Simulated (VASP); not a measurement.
# Se (P3_221) in VASP: relaxation of the atoms with PBEsol

Aim: the relaxation of the atoms of Se with PBEsol.

Program: VASP 6.6.1. These are calculated values, not measurements. Logs are shortened: lines on timing, memory, paths and dates and some standing lists are left out, and cuts for length are marked.

## 1. The cell of the first run

Symmetry: P3_221, No. 154, trigonal system. Conventional cell: a = 4.281 Å, b = 4.281 Å, c = 5.429 Å, α = 90.00°, β = 90.00°, γ = 120.00°. Se (site symmetry 2) has 2 Se at 2.48 Å within 3.3 Å.

## 2. Relaxation of the atoms, PBEsol (equal strain along all axes, cell held: +6.0 %)

INCAR

```
PREC     = Accurate       # precision mode
ENCUT    = 520            # plane-wave cutoff, eV
EDIFF    = 1E-6           # SCF threshold, eV
ISMEAR   = 0              # smearing method
SIGMA    = 0.02           # smearing width, eV
LREAL    = False          # projectors in reciprocal space
LASPH    = True           # aspherical terms in the spheres
NELM     = 60             # most SCF steps
ALGO     = Normal         # electronic algorithm
ISIF     = 2              # what is computed and relaxed
LWAVE    = False          # write WAVECAR
LCHARG   = False          # write CHGCAR
GGA      = PS             # functional
IBRION   = 2              # ionic algorithm
NSW      = 60             # ionic steps
EDIFFG   = -0.008         # ionic threshold
KPAR     = 4
```

KPOINTS

```
regular mesh
0
Gamma
  12 12 8
```

POSCAR

```
Se
1.0
    4.2807770859      0.0000000000      0.0000000000
   -2.1403885430      3.7072617044      0.0000000000
    0.0000000000      0.0000000000      5.4287523042
Se
3
Direct
    0.2290308013      0.0000000000      0.1666666667
    0.0000000000      0.2290308013      0.8333333333
    0.7709691987      0.7709691987      0.5000000000
```

Potentials or basis: VASP PAW PBE potentials, release 64 (Se).

Run with:

```console
$ cat potpaw_PBE.64/Se/POTCAR > POTCAR
$ mpirun -np 4 vasp_std > vasp.out
```

OUTCAR:

```text
PREC = Accurate
   ENCUT = 520
   EDIFF = 1E-6
   ISMEAR = 0
   LREAL = False
   LASPH = True
   NELM = 60
   ISIF = 2
   GGA = PS
   IBRION = 2
   NSW = 60
   EDIFFG = -0.008

 ion  position               nearest neighbor table
   1  0.229  0.000  0.167-   3 2.48   2 2.48
   2  0.000  0.229  0.833-   3 2.48   1 2.48
   3  0.771  0.771  0.500-   1 2.48   2 2.48

  LATTYP: Found a hexagonal cell.
 ALAT       =     4.2807770859
 C/A-ratio  =     1.2681698195

  Lattice vectors:

 A1 = (   4.2807770859,   0.0000000000,   0.0000000000)
 A2 = (  -2.1403885430,   3.7072617044,   0.0000000000)
 A3 = (   0.0000000000,   0.0000000000,   5.4287523042)

Analysis of symmetry for initial positions (statically):
=====================================================================
 Subroutine PRICEL returns:
 Original cell was already a primitive cell.

 Routine SETGRP: Setting up the symmetry group for a
 hexagonal supercell.

 Subroutine GETGRP returns: Found  6 space group operations
 (whereof  2 operations were pure point group operations)
 out of a pool of 24 trial point group operations.

The static configuration has the point symmetry C_2 .
 The point group associated with its full space group is D_3 .

Analysis of symmetry for dynamics (positions and initial velocities):
=====================================================================
 Subroutine PRICEL returns:
 Original cell was already a primitive cell.

 Routine SETGRP: Setting up the symmetry group for a
 hexagonal supercell.

 Subroutine GETGRP returns: Found  6 space group operations
 (whereof  2 operations were pure point group operations)
 out of a pool of 24 trial point group operations.

The dynamic configuration has the point symmetry C_2 .
 The point group associated with its full space group is D_3 .

 Subroutine INISYM returns: Found  6 space group operations
 (whereof  2 operations are pure point group operations),
 and found     1 'primitive' translations

----------------------------------------------------------------------------------------

                                     Primitive cell

[... 101 lines left out ...]
   TEBEG  =    0.0;   TEEND  =   0.0 temperature during run
   PSTRESS=    0.0 pullay stress
   NELECT =      18.0000    total number of electrons
   NUPDOWN=      -1.0000    fix difference up-down
   EMIN   =  10.00;   EMAX   =-10.00  energy-range for DOS
   EFERMI =   0.00;   METHOD = LEGACY
   ISMEAR =     0;   SIGMA  =   0.02  broadening in eV -4-tet -1-fermi 0-gaus
   EFERMI_NEDOS =   21; number of points for ismear=-14 and -15
   IALGO  =     38    algorithm
   IMIX   =      4    mixing-type and parameters
     AMIX     =   0.40;   BMIX     =  1.00
     AMIX_MAG =   1.60;   BMIX_MAG =  1.00
  volume/ion in A,a.u.               =      28.72       193.80
  Fermi-wavevector in a.u.,A,eV,Ry     =   0.971420  1.835718 12.839230  0.943657
  Thomas-Fermi vector in A             =   2.101636
   LORBIT       =      0    0 simple, 1 ext, 2 COOP (PROOUT), +10 PAW based schemes
   GGA     = PS    functional components
   LHFCALC =     F    Hartree Fock is set to
   AEXX    =    0.0000 exact exchange contribution
   IVDW    =     0    specifies the selected vdW correction
   LEPSILON=     F    determine dielectric tensor
   LRPA    =     F    only Hartree local field effects (RPA)
 conjugate gradient relaxation of ions
 non-spin polarized calculation
 Gauss-broadening in eV      SIGMA  =   0.02
  energy-cutoff  :      520.00
  volume of cell :       86.15
 maximum number of plane-waves:      2352
   NGX = 15   NGY = 15   NGZ = 21

--------------------------------------- Ionic step        1  -------------------------------------------

 number of electron      18.0000000 magnetization

 Free energy of the ion-electron system (eV)
  ---------------------------------------------------
  ext. energy  EPLUGINS =         0.00000000
  ---------------------------------------------------
  free energy    TOTEN  =       -11.35103875 eV

  energy without entropy =      -11.35103875  energy(sigma->0) =      -11.35103875

------------------------ aborting loop because EDIFF is reached ----------------------------------------

  FORCE on cell =-STRESS in cart. coord.  units (eV):
  Direction    XX          YY          ZZ          XY          YZ          ZX
  --------------------------------------------------------------------------------------
  -------------------------------------------------------------------------------------
  Total       -1.9543242     -1.9543242     -4.4154246      0.0000000      0.0000000      0.0000000
  in kB      -36.3438821    -36.3438821    -82.1121028      0.0000000      0.0000000      0.0000000
  external PRESSURE =     -51.5999556 kB  Pullay stress =       0.0000000 kB
[... 61 lines left out ...]
--------------------------------------- Ionic step        3  -------------------------------------------

 number of electron      18.0000002 magnetization

 Free energy of the ion-electron system (eV)
  ---------------------------------------------------
  ext. energy  EPLUGINS =         0.00000000
  ---------------------------------------------------
  free energy    TOTEN  =       -11.37419255 eV

  energy without entropy =      -11.37419255  energy(sigma->0) =      -11.37419255

 E-fermi :   2.0289     XC(G=0):  -8.8494

 val. band max:        1.9234726806   @ k =   0.4167   0.1667   0.5000
 cond. band min:       2.1181169427   @ k =   0.3333   0.3333   0.5000
 fundamental gap:      0.1946442621
 Fermi energy:         2.0289093589

 k-point     1 :       0.0000    0.0000    0.0000
  band No.  band energies     occupation
      1     -13.2744      2.00000
      2      -9.7242      2.00000
      3      -9.7242      2.00000
      4      -1.4909      2.00000
      5      -1.4909      2.00000
      6      -1.0511      2.00000
      7       0.4053      2.00000
      8       0.4053      2.00000
      9       1.7943      2.00000
     10       3.5157      0.00000
     11       3.5157      0.00000
     12       4.5435      0.00000
     13       7.8176      0.00000
[... 354 lines left out ...]
  band No.  band energies     occupation
      1     -13.1037      2.00000
      2     -10.4337      2.00000
      3      -9.0547      2.00000
      4      -2.2639      2.00000
      5      -1.6841      2.00000
      6      -1.0096      2.00000
      7       0.4052      2.00000
      8       0.5046      2.00000
      9       1.4324      2.00000
     10       3.4451      0.00000
     11       3.8621      0.00000
     12       4.6427      0.00000
     13       8.0137      0.00000

 [... further k-points ...]
[... 5 lines left out ...]
  --------------------------------------------------------------------------------------
  -------------------------------------------------------------------------------------
  Total       -1.1619648     -1.1619648     -3.5265484      0.0000000      0.0000000      0.0000000
  in kB      -21.6086526    -21.6086526    -65.5819826      0.0000000      0.0000000      0.0000000
  external PRESSURE =     -36.2664293 kB  Pullay stress =       0.0000000 kB
[... 18 lines left out ...]
  FREE ENERGIE OF THE ION-ELECTRON SYSTEM (eV)
  ---------------------------------------------------
  free  energy   TOTEN  =       -11.3741925483 eV

  energy  without entropy=      -11.3741925483  energy(sigma->0) =      -11.37419255

 reached required accuracy - stopping structural energy minimisation
```

OSZICAR:

```text
N       E                     dE             d eps       ncg     rms          rms(c)
DAV:   1     0.864648228789E+02    0.86465E+02   -0.72775E+03  3406   0.114E+03
DAV:   2    -0.502555986818E+01   -0.91490E+02   -0.88302E+02  4597   0.174E+02
DAV:   3    -0.113855221394E+02   -0.63600E+01   -0.63191E+01  4021   0.532E+01
DAV:   4    -0.114498559939E+02   -0.64334E-01   -0.64259E-01  3991   0.634E+00
[... 18 lines left out ...]
DAV:   2    -0.113742548999E+02   -0.28056E-02   -0.32317E-02  4261   0.118E+00    0.674E-02
DAV:   3    -0.113742007804E+02    0.54119E-04   -0.26205E-04  3966   0.131E-01    0.417E-02
DAV:   4    -0.113741900685E+02    0.10712E-04   -0.79704E-05  4091   0.585E-02    0.161E-02
DAV:   5    -0.113741924328E+02   -0.23643E-05   -0.49680E-06  3796   0.170E-02    0.581E-03
DAV:   6    -0.113741925483E+02   -0.11549E-06   -0.52236E-07  2158   0.516E-03
   3 F= -.11374193E+02 E0= -.11374193E+02  d E =-.231538E-01
```

CONTCAR:

```text
Se
   1.00000000000000
     4.2807770858999996    0.0000000000000000    0.0000000000000000
    -2.1403885429999998    3.7072617044000000    0.0000000000000000
     0.0000000000000000    0.0000000000000000    5.4287523041999997
  Se
     3
Direct
     0.2206134333696508    0.0000000000000000    0.1666666667000030
     0.0000000000000000    0.2206134333696508    0.8333333332999970
     0.7793865666303491    0.7793865666303491    0.5000000000000000

  0.00000000E+00  0.00000000E+00  0.00000000E+00
  0.00000000E+00  0.00000000E+00  0.00000000E+00
  0.00000000E+00  0.00000000E+00  0.00000000E+00
```

Wall time 38 s (4 MPI ranks of Intel Xeon Platinum 8375C at 2.90GHz (Ice Lake), shared host); peak memory 0.27 GiB.

What came out:

```
Free energy                  : -11.3742 eV
Energy gained by relaxing    : 7.7 meV/atom
Ionic steps                  : 3
Pressure after relaxing      : -3.6 GPa
Largest force after relaxing : 0.005 eV/Å
Band gap on the k mesh       : 0.19 eV (least direct gap 0.22 eV)
```

Forces in eV/Å, atoms in the order of the input:
```
Se  -0.005  0.000  0.000
Se   0.003 -0.005  0.000
Se   0.003  0.005  0.000
```

The path:
```
step  energy change (eV)  largest force (eV/Å)  pressure (GPa)
   1              0.0000                0.4060           -5.16
   2             -0.0180                0.2000           -4.35
   3             -0.0232                0.0055           -3.63
```

Final structure:
```cif
data_structure
_symmetry_space_group_name_H-M 'P 1'
_symmetry_Int_Tables_number 1
_cell_length_a 4.2808
_cell_length_b 4.2808
_cell_length_c 5.4288
_cell_angle_alpha 90.000
_cell_angle_beta 90.000
_cell_angle_gamma 120.000
_cell_volume 86.15
loop_
_atom_site_label
_atom_site_type_symbol
_atom_site_fract_x
_atom_site_fract_y
_atom_site_fract_z
_atom_site_occupancy
Se1 Se 0.22061 0.00000 0.16667 1
Se2 Se 0.00000 0.22061 0.83333 1
Se3 Se 0.77939 0.77939 0.50000 1
```

Caveat: the cell differs from its parent crystal (equal strain along all axes, cell held: +6.0 %); the PAW data sets were made with another functional, which shifts forces and pressure a little.
